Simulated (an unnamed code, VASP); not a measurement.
Two plane-wave programs on In3Sb2As

```xyz
6
Lattice="4.7773 0.0000 0.0000 -2.3887 4.1373 0.0000 0.0000 0.0000 8.3581" Properties=species:S:1:pos:R:3 pbc="T T T"
In    2.3887    1.3791    4.0359
In    2.3887    1.3791    0.3210
In    0.0000    0.0000    8.0320
Sb    0.0000    2.7582    6.1186
Sb    0.0000    2.7582    2.1992
As    0.0000    0.0000    4.3674
```

Change from the starting cell: species swapped into the Nd2Ga3Cu type (P3m1, No. 156).

Alike in both runs: task relaxation of cell and atoms; functional PBE; k mesh 4 × 4 × 2; occupations gaussian, width 0.2 eV; no spin polarisation.

|  | VASP | unnamed code |
| --- | --- | --- |
| version | VASP 6.6.1 | unnamed code |
| potentials or method | VASP PAW PBE potentials, release 64 (In_d, Sb, As) | scalar-relativistic, plane waves, PAW |
| plane-wave cutoff (eV) | 600 | 420 |
| valence electrons in the cell | 54 | 84 |

The unnamed code gave:

| Property | Result |
| --- | --- |
| gap on the k mesh at the Fermi level, each at its own relaxed structure (eV) | none |
| relaxed volume (Å³/atom) | 29.55 |
| relaxed length of the cell vector where the two differ most in proportion (Å) | 10.609 |

Problem. Estimate VASP's values.

Solution. gap on the k mesh at the Fermi level, each at its own relaxed structure (eV): none; relaxed volume (Å³/atom): 26.58; relaxed length of the cell vector where the two differ most in proportion (Å): 7.021.

A gap of «none» marks a metal or a gap that the smearing closes. One of these differences is far larger than is usual between the two programs; its cause wasn't traced. VASP's potentials hold 54 valence electrons a cell and the unnamed code's 84, so a difference there can come from the potentials and not from the codes.

The k mesh is coarse, so the values compare programs but aren't converged. Neither program's run includes spin-orbit coupling.

Run times:

|  | VASP | unnamed code |
| --- | --- | --- |
| wall time | not given | 120 s |
| run on | 1 core | 1 thread |
| processor | Intel Xeon Platinum 8488C (Sapphire Rapids) | Arm Neoverse V1 |
| launch command | `mpirun -np 1 vasp_std > vasp.out` | `dft run input.yaml --threads 1 --pin off --max-ram 2560MiB --backend cpu --events-out ev --progress --plain --runs-dir out` |

Each run was timed once on a host shared with other jobs, which can slow it. The unnamed code's time covers its whole relaxation, of 16 steps. The unnamed code was a development build. These times show the scale of the cost.
